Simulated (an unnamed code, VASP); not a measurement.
One calculation of CuPd, two programs

```
Cu Pd
1.0
     2.96544    0.00000    0.00000
     0.00000    2.96544    0.00000
     0.00000    0.00000    2.96544
Cu Pd
1 1
Direct
  0.00000 0.00000 0.00000
  0.50000 0.50000 0.50000
```

Alike in both runs: functional BLYP; dispersion D3(BJ); k mesh 9 × 9 × 9; no spin polarisation.

The unnamed code relaxed the structure, and its values are those at the end. VASP's run is a single point on that final structure, the one shown.

```csv
,VASP,unnamed code
version,VASP 6.6.1,unnamed code
potentials or method,"VASP PAW PBE potentials, release 64 (Cu, Pd), cutoff 600 eV","plane waves, PAW"
occupations,"methfessel-paxton of order 1, width 0.1 eV",cold
valence electrons in the cell,21,37
```

|  | VASP | unnamed code | unnamed code less VASP |
| --- | --- | --- | --- |
| pressure (GPa) | 0.5 | 0.0 | -0.53 |

VASP's potentials were made for PBE, not for BLYP. VASP's potentials hold 21 valence electrons a cell and the unnamed code's 37, so a difference there can come from the potentials and not from the codes.
